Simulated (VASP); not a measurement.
# Co (P6_3/mmc) in VASP: a series of runs

Runs on Co. Level: PBE. Tasks: single point.

All numbers are computed with VASP 6.6.1; they aren't measurements. Logs are shortened: lines on timing, memory, paths and dates and some standing lists are left out, and cuts for length are marked.

**1. The cell of the first run**

It takes space group P6_3/mmc (No. 194, hexagonal). The conventional cell has a = 2.494 Å, b = 2.494 Å, c = 4.030 Å, α = 90.00°, β = 90.00°, γ = 120.00°. Co (site symmetry -6m2) has 12 Co at 2.48 to 2.49 Å within 3.3 Å.

**2. Single point, PBE**

Input file INCAR:

```
PREC = Accurate
ENCUT = 520
EDIFF = 1E-7
ISMEAR = 0
SIGMA = 0.05
LREAL = F
LASPH = T
NELM = 60
ALGO = Normal
ISIF = 2
LWAVE = F
LCHARG = T
GGA = PE
LELF = T
LVHAR = T
NBANDS = 16
```

Input file KPOINTS:

```
regular mesh
0
Gamma
  20 20 12
```

Input file POSCAR:

```
Co
1.0
    2.4937131673      0.0000000000      0.0000000000
   -1.2468565837      2.1596189527      0.0000000000
    0.0000000000      0.0000000000      4.0300901838
Co
2
Direct
    0.3333333333      0.6666666667      0.2500000000
    0.6666666667      0.3333333333      0.7500000000
```

Potentials or basis: VASP PAW PBE potentials, release 64 (Co).

Run with:

```console
$ cat potpaw_PBE.64/Co/POTCAR > POTCAR
$ mpirun -np 1 vasp_std > vasp.out
```

OUTCAR:

```text
PREC = Accurate
   ENCUT = 520
   EDIFF = 1E-7
   ISMEAR = 0
   LREAL = F
   LASPH = T
   NELM = 60
   ISIF = 2
   GGA = PE

 ion  position               nearest neighbor table
   1  0.333  0.667  0.250-   2 2.48   2 2.48   2 2.48   2 2.48   2 2.48   2 2.48
   2  0.667  0.333  0.750-   1 2.48   1 2.48   1 2.48   1 2.48   1 2.48   1 2.48

  LATTYP: Found a hexagonal cell.
 ALAT       =     2.4937131673
 C/A-ratio  =     1.6161001340

  Lattice vectors:

 A1 = (   2.4937131673,   0.0000000000,   0.0000000000)
 A2 = (  -1.2468565837,   2.1596189527,   0.0000000000)
 A3 = (   0.0000000000,   0.0000000000,   4.0300901838)

Analysis of symmetry for initial positions (statically):
=====================================================================
 Subroutine PRICEL returns:
 Original cell was already a primitive cell.

 Routine SETGRP: Setting up the symmetry group for a
 hexagonal supercell.

 Subroutine GETGRP returns: Found 24 space group operations
 (whereof 12 operations were pure point group operations)
 out of a pool of 24 trial point group operations.

The static configuration has the point symmetry D_3d.
 The point group associated with its full space group is D_6h.

Analysis of symmetry for dynamics (positions and initial velocities):
=====================================================================
 Subroutine PRICEL returns:
 Original cell was already a primitive cell.

 Routine SETGRP: Setting up the symmetry group for a
 hexagonal supercell.

 Subroutine GETGRP returns: Found 24 space group operations
 (whereof 12 operations were pure point group operations)
 out of a pool of 24 trial point group operations.

The dynamic configuration has the point symmetry D_3d.
 The point group associated with its full space group is D_6h.

 Subroutine INISYM returns: Found 24 space group operations
 (whereof 12 operations are pure point group operations),
 and found     1 'primitive' translations

----------------------------------------------------------------------------------------

                                     Primitive cell

  volume of cell :      21.7039

  direct lattice vectors                    reciprocal lattice vectors
     2.493713167  0.000000000  0.000000000     0.401008429  0.231522325  0.000000000
    -1.246856584  2.159618953  0.000000000     0.000000000  0.463044649  0.000000000
     0.000000000  0.000000000  4.030090184     0.000000000  0.000000000  0.248133405

  length of vectors
     2.493713167  2.493713167  4.030090184     0.463044649  0.463044649  0.248133405

  position of ions in fractional coordinates (direct lattice)
     0.333333333  0.666666667  0.250000000
     0.666666667  0.333333333  0.750000000

  ion indices of the primitive-cell ions
   primitive index   ion index
                 1           1
                 2           2

----------------------------------------------------------------------------------------

 KPOINTS: regular mesh

Automatic generation of k-mesh.
 Grid dimensions read from file:
 generate k-points for:   20   20   12

 Generating k-lattice:

  Cartesian coordinates                     Fractional coordinates (reciprocal lattice)
     0.020050421  0.011576116  0.000000000     0.050000000  0.000000000  0.000000000
     0.000000000  0.023152232  0.000000000     0.000000000  0.050000000  0.000000000
     0.000000000  0.000000000  0.020677784     0.000000000  0.000000000  0.083333333

  Length of vectors
     0.023152232  0.023152232  0.020677784

  Shift w.r.t. Gamma in fractional coordinates (k-lattice)
     0.000000000  0.000000000  0.000000000

 Subroutine IBZKPT returns following result:
 ===========================================

 Found    308 irreducible k-points:

 Following reciprocal coordinates:
            Coordinates               Weight
  0.000000  0.000000  0.000000      1.000000
  0.050000  0.000000  0.000000      6.000000
  0.100000 -0.000000  0.000000      6.000000
  0.150000  0.000000  0.000000      6.000000
  0.200000 -0.000000  0.000000      6.000000
  0.250000  0.000000  0.000000      6.000000
[... 16 lines left out ...]
  0.200000  0.100000  0.000000     12.000000
  0.250000  0.100000  0.000000     12.000000
 [... further k-points ...]
   k-points           NKPTS =    308   k-points in BZ     NKDIM =    308   number of bands    NBANDS=     16
   number of dos      NEDOS =    301   number of ions     NIONS =      2
   total plane-waves  NPLWV =  12000
   dimension x,y,z NGX =    20 NGY =   20 NGZ =   30
   dimension x,y,z NGXF=    40 NGYF=   40 NGZF=   60
   ions per type =               2
   NGX,Y,Z   is equivalent  to a cutoff of  13.33, 13.33, 12.38 a.u.
   NGXF,Y,Z  is equivalent  to a cutoff of  26.67, 26.67, 24.75 a.u.
 SYSTEM =  unknown system
   PREC   = accura    normal or accurate (medium, high low for compatibility)
   ISTART =      0    job   : 0-new  1-cont  2-samecut
   ICHARG =      2    charge: 1-file 2-atom 10-const
   ISPIN  =      1    spin polarized calculation?
   LNONCOLLINEAR =      F non collinear calculations
   LSORBIT =      F    spin-orbit coupling
   LASPH  =      T    aspherical Exc in radial PAW
   ENCUT  =  520.0 eV  38.22 Ry    6.18 a.u.   4.64  4.64  7.49*2*pi/ulx,y,z
   NELM   =     60;   NELMIN=  2; NELMDL= -5     # of ELM steps
   EDIFF  = 0.1E-06   stopping-criterion for ELM
   LREAL  =      F    real-space projection
   EDIFFG = 0.1E-05   stopping-criterion for IOM
   NSW    =      0    number of steps for IOM
   IBRION =     -1    ionic relax: 0-MD 1-quasi-New 2-CG
   NFREE  =      0    steps in history (QN), initial steepest desc. (CG)
   ISIF   =      2    stress and relaxation
   ISYM   =      2    0-nonsym 1-usesym 2-fastsym
   POTIM  = 0.5000    time-step for ionic-motion
   TEBEG  =    0.0;   TEEND  =   0.0 temperature during run
   PSTRESS=    0.0 pullay stress
   NELECT =      18.0000    total number of electrons
   NUPDOWN=      -1.0000    fix difference up-down
   EMIN   =  10.00;   EMAX   =-10.00  energy-range for DOS
   EFERMI =   0.00;   METHOD = LEGACY
   ISMEAR =     0;   SIGMA  =   0.05  broadening in eV -4-tet -1-fermi 0-gaus
   EFERMI_NEDOS =   21; number of points for ismear=-14 and -15
   IALGO  =     38    algorithm
   IMIX   =      4    mixing-type and parameters
     AMIX     =   0.40;   BMIX     =  1.00
     AMIX_MAG =   1.60;   BMIX_MAG =  1.00
  volume/ion in A,a.u.               =      10.85        73.23
  Fermi-wavevector in a.u.,A,eV,Ry     =   1.538106  2.906598 32.188246  2.365769
  Thomas-Fermi vector in A             =   2.644521
   LORBIT       =      0    0 simple, 1 ext, 2 COOP (PROOUT), +10 PAW based schemes
   GGA     = PE    functional components
   LHFCALC =     F    Hartree Fock is set to
   AEXX    =    0.0000 exact exchange contribution
   IVDW    =     0    specifies the selected vdW correction
   LEPSILON=     F    determine dielectric tensor
   LRPA    =     F    only Hartree local field effects (RPA)
 non-spin polarized calculation
 Gauss-broadening in eV      SIGMA  =   0.05
  energy-cutoff  :      520.00
  volume of cell :       21.70
 maximum number of plane-waves:       597
 NGX is ok and might be reduce to    20
   NGX =  9   NGY =  9   NGZ = 15

 number of electron      17.9999996 magnetization

 Free energy of the ion-electron system (eV)
  ---------------------------------------------------
  ext. energy  EPLUGINS =         0.00000000
  ---------------------------------------------------
  free energy    TOTEN  =       -13.59811221 eV

  energy without entropy =      -13.59101187  energy(sigma->0) =      -13.59456204

 E-fermi :  10.1572     XC(G=0): -13.4198

 val. band max:       10.1567618145   @ k =   0.4000   0.2000   0.2500
 cond. band min:      10.1585044257   @ k =   0.3000   0.0500   0.5000
 fundamental gap:      0.0017426112
 Fermi energy:        10.1571679589

 k-point     1 :       0.0000    0.0000    0.0000
  band No.  band energies     occupation
      1       1.3330      2.00000
      2       5.5518      2.00000
      3       8.3552      2.00000
      4       8.3977      2.00000
      5       8.3977      2.00000
      6       8.7326      2.00000
[... 8 lines left out ...]
     15      34.9172      0.00000
     16      34.9173      0.00000

 k-point     2 :       0.0500    0.0000    0.0000
  band No.  band energies     occupation
      1       1.4210      2.00000
      2       5.6085      2.00000
      3       8.2402      2.00000
      4       8.4405      2.00000
      5       8.4985      2.00000
      6       8.7095      2.00000
[... 8 lines left out ...]
     15      33.3746      0.00000
     16      33.7939      0.00000

 k-point     3 :       0.1000   -0.0000    0.0000
  band No.  band energies     occupation
      1       1.6823      2.00000
      2       5.7697      2.00000
      3       8.0790      2.00000
      4       8.5664      2.00000
      5       8.5916      2.00000
      6       8.6797      2.00000
[... 8 lines left out ...]
     15      32.2869      0.00000
     16      32.4778      0.00000

 k-point     4 :       0.1500    0.0000    0.0000
  band No.  band energies     occupation
      1       2.1074      2.00000
      2       6.0062      2.00000
      3       7.8957      2.00000
      4       8.1643      2.00000
      5       8.5190      2.00000
      6       8.7675      2.00000
[... 8 lines left out ...]
     15      30.8437      0.00000
     16      31.9409      0.00000
[... 324 lines left out ...]
 k-point    22 :       0.1500    0.1000    0.0000
  band No.  band energies     occupation
      1       2.9191      2.00000
      2       6.3840      2.00000
      3       7.5559      2.00000
      4       7.5912      2.00000
      5       8.4305      2.00000
      6       8.5400      2.00000
[... 8 lines left out ...]
     15      26.6625      0.00000
     16      32.2780      0.00000

 k-point    23 :       0.2000    0.1000    0.0000
  band No.  band energies     occupation
      1       3.5948      2.00000
      2       6.5670      2.00000
      3       7.2026      2.00000
      4       7.4468      2.00000
      5       8.3906      2.00000
      6       8.4054      2.00000
[... 8 lines left out ...]
     15      25.6919      0.00000
     16      30.4287      0.00000

 k-point    24 :       0.2500    0.1000    0.0000
  band No.  band energies     occupation
      1       4.3324      2.00000
      2       6.5964      2.00000
      3       6.9087      2.00000
      4       7.4101      2.00000
      5       8.2964      2.00000
      6       8.4291      2.00000
[... 8 lines left out ...]
     15      24.8404      0.00000
     16      28.6247      0.00000

 [... further k-points ...]
[... 5 lines left out ...]
  --------------------------------------------------------------------------------------
  -------------------------------------------------------------------------------------
  Total       -1.5677678     -1.5677678     -1.6678946      0.0000000     -0.0000000      0.0000000
  in kB     -115.7321239   -115.7321239   -123.1234561      0.0000000     -0.0000000      0.0000000
  external PRESSURE =    -118.1959013 kB  Pullay stress =       0.0000000 kB

 VOLUME and BASIS-vectors are now :
 -----------------------------------------------------------------------------
  energy-cutoff  :      520.00
  volume of cell :       21.70
      direct lattice vectors                 reciprocal lattice vectors
     2.493713167  0.000000000  0.000000000     0.401008429  0.231522325  0.000000000
    -1.246856584  2.159618953  0.000000000     0.000000000  0.463044649  0.000000000
     0.000000000  0.000000000  4.030090184     0.000000000  0.000000000  0.248133405

 POSITION                                       TOTAL-FORCE (eV/Angst)
 -----------------------------------------------------------------------------------
     -0.00000      1.43975      1.00752         0.000000     -0.000000      0.000000
      1.24686      0.71987      3.02257        -0.000000      0.000000      0.000000
 -----------------------------------------------------------------------------------
    total drift:                               -0.000000      0.000000     -0.000000

  FREE ENERGIE OF THE ION-ELECTRON SYSTEM (eV)
  ---------------------------------------------------
  free  energy   TOTEN  =       -13.5981122074 eV

  energy  without entropy=      -13.5910118671  energy(sigma->0) =      -13.59456204
```

Run time: 48 s. Hardware: 1 thread of Intel Xeon 6975P-C (Granite Rapids), shared host; peak memory 0.2 GiB.

What came out:

| Item | Value |
| --- | --- |
| Free energy | -13.5981 eV |
| Pressure | -11.8 GPa |
| Band gap on the k mesh | zero (bands 9 and 10 overlap by 1.42 eV) |

Stress tensor (GPa, compression positive):
```
-11.57   0.00   0.00
  0.00 -11.57   0.00
  0.00   0.00 -12.31
```

Caveat: the cell stands under tension; the run has no spin polarisation. Spin polarisation is off, so any magnetic state and its effect on volume and gap are missing.

**3. Single point, PBE, collinear spin, ferromagnetic start**

Input file INCAR:

```
  PREC = Accurate
  ENCUT = 520
  EDIFF = 1E-7
  ISMEAR = 0
  SIGMA = 0.05
  LREAL = False
  LASPH = True
  NELM = 150
  ALGO = Normal
  ISIF = 2
  LWAVE = False
  LCHARG = True
  ISPIN = 2
  MAGMOM = 1.5 1.5
  LORBIT = 11
  LMAXMIX = 4
  GGA = PE
  LELF = True
  LVHAR = True
  NBANDS = 20
```

KPOINTS is that of step 2.

POSCAR is that of step 2.

Potentials or basis: VASP PAW PBE potentials, release 64 (Co).

Run with:

```console
$ cat potpaw_PBE.64/Co/POTCAR > POTCAR
$ mpirun -np 1 vasp_std > vasp.out
```

It took 2.3 min on 1 thread of Intel Xeon 6975P-C (Granite Rapids), shared host; peak memory 0.29 GiB.

It converged, with:

| Item | Value |
| --- | --- |
| Free energy | -14.0730 eV |
| Pressure | -0.7 GPa |
| Net moment | 3.20 μB per cell |
| Site moments | Co +1.62 μB |
| Valence electrons inside the program's atomic spheres | Co 8.27 |

Stress tensor (GPa, compression positive):
```
-0.68  0.00  0.00
 0.00 -0.68  0.00
 0.00  0.00 -0.86
```

Levels at points of the mesh, in eV from the Fermi level:
Spin up:
| k point | band 8 | band 9 | band 10 | band 11 | band 12 | band 13 | band 14 | band 15 |
| --- | --- | --- | --- | --- | --- | --- | --- | --- |
| (0.00, 0.00, 0.00) | -1.92 | -1.92 | -0.82 | -0.82 | -0.06 | 6.37 | 21.97 | 24.53 |
| (0.50, 0.00, 0.00) | -0.69 | -0.60 | -0.54 | 1.31 | 3.32 | 9.70 | 10.35 | 12.75 |
| (0.00, 0.00, 0.50) | -2.64 | -1.13 | -1.13 | -1.13 | -1.13 | 15.05 | 15.05 | 22.70 |
| (0.50, 0.00, 0.50) | -1.05 | -0.60 | -0.60 | 1.61 | 1.61 | 7.26 | 7.26 | 18.34 |
Spin down:
| k point | band 5 | band 6 | band 7 | band 8 | band 9 | band 10 |
| --- | --- | --- | --- | --- | --- | --- |
| (0.00, 0.00, 0.00) | -0.95 | -0.58 | -0.58 | -0.17 | -0.17 | -0.13 |
| (0.50, 0.00, 0.00) | -1.11 | -1.02 | -0.61 | 1.18 | 1.31 | 1.35 |
| (0.00, 0.00, 0.50) | -1.02 | -1.02 | -1.02 | -1.02 | 0.72 | 0.72 |
| (0.50, 0.00, 0.50) | -0.05 | -0.05 | 0.25 | 0.25 | 1.28 | 1.28 |

**4. Single point, PBE, collinear spin, antiferromagnetic start**

Input file INCAR:

```
SYSTEM = Co
PREC     = Accurate       ! precision mode
ENCUT    = 520            ! plane-wave cutoff, eV
EDIFF    = 1E-6           ! SCF threshold, eV
ISMEAR   = 0              ! smearing method
SIGMA    = 0.05           ! smearing width, eV
LREAL    = .False.        ! projectors in reciprocal space
LASPH    = .True.         ! aspherical terms in the spheres
NELM     = 150            ! most SCF steps
ALGO     = Normal         ! electronic algorithm
ISIF     = 2              ! what is computed and relaxed
LWAVE    = .False.        ! write WAVECAR
LCHARG   = .False.        ! write CHGCAR
ISPIN    = 2              ! spin polarisation
MAGMOM   = 1.5 -1.5       ! initial moments
LORBIT   = 11             ! projections on sites
LMAXMIX  = 4              ! l up to which the mixer works
GGA      = PE             ! functional
NBANDS   = 20             ! bands
```

Input file KPOINTS:

```
Automatic mesh
0
Gamma
  20 20 12
  0 0 0
```

POSCAR is that of step 3.

Potentials or basis: VASP PAW PBE potentials, release 64 (Co).

Run with:

```console
$ cat potpaw_PBE.64/Co/POTCAR > POTCAR
$ mpirun -np 1 vasp_std > vasp.out
```

OUTCAR:

```text
SYSTEM = Co
   PREC = Accurate
   ENCUT = 520
   EDIFF = 1E-6
   ISMEAR = 0
   LREAL = .False.
   LASPH = .True.
   NELM = 150
   ISIF = 2
   ISPIN = 2
   LORBIT = 11
   GGA = PE

 ion  position               nearest neighbor table
   1  0.333  0.667  0.250-   2 2.48   2 2.48   2 2.48   2 2.48   2 2.48   2 2.48
   2  0.667  0.333  0.750-   1 2.48   1 2.48   1 2.48   1 2.48   1 2.48   1 2.48

  LATTYP: Found a hexagonal cell.
 ALAT       =     2.4937131673
 C/A-ratio  =     1.6161001340

  Lattice vectors:

 A1 = (   2.4937131673,   0.0000000000,   0.0000000000)
 A2 = (  -1.2468565837,   2.1596189527,   0.0000000000)
 A3 = (   0.0000000000,   0.0000000000,   4.0300901838)

[... 1325 lines left out ...]
  energy-cutoff  :      520.00
  volume of cell :       21.70
      direct lattice vectors                 reciprocal lattice vectors
     2.493713167  0.000000000  0.000000000     0.401008429  0.231522325  0.000000000
    -1.246856584  2.159618953  0.000000000     0.000000000  0.463044649  0.000000000
     0.000000000  0.000000000  4.030090184     0.000000000  0.000000000  0.248133405

 POSITION                                       TOTAL-FORCE (eV/Angst)
 -----------------------------------------------------------------------------------
     -0.00000      1.43975      1.00752        -0.000000      0.000000      0.000000
      1.24686      0.71987      3.02257         0.000000     -0.000000      0.000000
 -----------------------------------------------------------------------------------
    total drift:                               -0.000000      0.000000     -0.000000

  FREE ENERGIE OF THE ION-ELECTRON SYSTEM (eV)
  ---------------------------------------------------
  free  energy   TOTEN  =       -13.6125833030 eV

  energy  without entropy=      -13.6055204622  energy(sigma->0) =      -13.60905188

 total charge

# of ion       s       p       d       tot
------------------------------------------
    1        0.484   0.518   7.270   8.271
    2        0.484   0.518   7.270   8.271
--------------------------------------------------
tot          0.967   1.036  14.539  16.542

 magnetization (x)

# of ion       s       p       d       tot
------------------------------------------
    1        0.000   0.006   0.921   0.927
    2       -0.000  -0.006  -0.921  -0.927
--------------------------------------------------
tot          0.000   0.000   0.000   0.000
```

stdout:

```text
POSCAR found type information on POSCAR Co
 POSCAR found :  1 types and       2 ions
 scaLAPACK will be used
 LDA part: xc-table for (Slater+PW92), standard interpolation
 POSCAR, INCAR and KPOINTS ok, starting setup
 FFT: planning ... GRIDC
 FFT: planning ... GRID_SOFT
 FFT: planning ... GRID
 WAVECAR not read
 entering main loop
```

Run time: 2.3 min. Hardware: 1 thread of Intel Xeon 6975P-C (Granite Rapids), shared host; peak memory 0.29 GiB.

What came out:

- Free energy: -13.6126 eV
- Pressure: -7.2 GPa
- Band gap on the k mesh: zero (filled and empty bands overlap)
- Net moment: 0.00 μB per cell
- Site moments: Co +0.93, -0.93 μB
- Valence electrons inside the program's atomic spheres: Co 8.27

Caveat: the cell stands under tension; the antiferromagnetic order is the one typed at the start, and another may lie lower.

**5. Overview**

```tsv
spin	gap on the mesh (eV)	pressure (GPa)	moment (μB)
off	none	-11.8	-
collinear, ferromagnetic start	none	-0.7	3.20
collinear, antiferromagnetic start	none	-7.2	0.00
```

Alike in all rows: task single point; level PBE; potentials or basis VASP PAW PBE potentials, release 64 (Co); cell as given; k mesh 20 × 20 × 12; cutoff (eV) 520; smearing gaussian 0.05 eV.

Caveats: the cell stands under tension (at least some runs); the antiferromagnetic order is the one typed at the start, and another may lie lower (at least some runs).

Total energies depend on the potentials used, so only differences within one code and one set of settings carry meaning.
